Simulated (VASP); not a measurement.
Here is a VASP 6.6.1 calculation.

Contents of INCAR:

```
SYSTEM = NbIn7As8
PREC     = Accurate       ! precision mode
ENCUT    = 500            ! plane-wave cutoff, eV
EDIFF    = 1E-6           ! SCF threshold, eV
ISMEAR   = 0              ! smearing method
SIGMA    = 0.05           ! smearing width, eV
LREAL    = .FALSE.        ! projectors in reciprocal space
LASPH    = .TRUE.         ! aspherical terms in the spheres
NELM     = 200            ! most SCF steps
ALGO     = Normal         ! electronic algorithm
ISIF     = 2              ! what is computed and relaxed
LWAVE    = .FALSE.        ! write WAVECAR
LCHARG   = .FALSE.        ! write CHGCAR
ISPIN    = 2              ! spin polarisation
MAGMOM   = 2 0 0 0 0 0 0 0 0 0 0 0 0 0 0 0 ! initial moments
LORBIT   = 11             ! projections on sites
LMAXMIX  = 4              ! l up to which the mixer works
LDAU     = .TRUE.         ! DFT+U
LDAUTYPE = 2            
LDAUL    = 2 -1 -1        ! shell
LDAUU    = 2 0 0          ! U, eV
LDAUJ    = 0 0 0        
LDAUPRINT= 1            
GGA      = PS             ! functional
NBANDS   = 90             ! bands
GGA_COMPAT= .FALSE.
```

Contents of KPOINTS:

```
regular mesh
0
G
  3 3 3
  0 0 0
```

POSCAR

```
NbIn7As8
1.0
    0.0000000000      6.0580000000      6.0580000000
    6.0580000000      0.0000000000      6.0580000000
    6.0580000000      6.0580000000      0.0000000000
Nb In As
1 7 8
Direct
    1.0000000000      0.0000000000      0.0000000000
    0.9999597978      0.9999597978      0.5000402022
    0.9999597978      0.5000402022      0.9999597978
    0.9999597978      0.5000402022      0.5000402022
    0.5000402022      0.9999597978      0.9999597978
    0.5000402022      0.9999597978      0.5000402022
    0.5000402022      0.5000402022      0.9999597978
    0.5000000000      0.5000000000      0.5000000000
    0.1225682241      0.1225682241      0.1225682241
    0.1225682241      0.1225682241      0.6322953277
    0.1225682241      0.6322953277      0.1225682241
    0.1252568657      0.6249143781      0.6249143781
    0.6322953277      0.1225682241      0.1225682241
    0.6249143781      0.1252568657      0.6249143781
    0.6249143781      0.6249143781      0.1252568657
    0.6249143781      0.6249143781      0.6249143781
```

Potentials or basis: VASP PAW PBE potentials, release 64 (Nb_sv, In_d, As).

The run is started by

```bash
$ cat potpaw_PBE.64/Nb_sv/POTCAR potpaw_PBE.64/In_d/POTCAR potpaw_PBE.64/As/POTCAR > POTCAR
$ mpirun -np 1 vasp_std > vasp.out
```

Q: What does it give for the net moment?

A: 1.93 μB per cell.

Q: Predict the largest force.

A: 0.090 eV/Å.

Q: Estimate the pressure.

A: 0.5 GPa.

Forces on the atoms (eV/Å):
```
Nb   0.000  0.000  0.000
In   0.000  0.000 -0.004
In   0.000 -0.004  0.000
In   0.004  0.000  0.000
In  -0.004  0.000  0.000
In   0.000  0.004  0.000
In   0.000  0.000  0.004
In   0.000  0.000  0.000
As  -0.052 -0.052 -0.052
As   0.052  0.052 -0.052
As   0.052 -0.052  0.052
As   0.000  0.000  0.000
As  -0.052  0.052  0.052
As   0.000  0.000  0.000
As   0.000  0.000  0.000
As   0.000  0.000  0.000
```

Caveat: the PAW data sets were made with another functional, which shifts forces and pressure a little; the U is typed as a test and isn't derived for this compound.

Run time: the PBEsol+U single point behind this (16 atoms in its input) took 23 min of wall time on one MPI rank of Intel Xeon 8259CL. The host was shared with other jobs, which can slow a run.
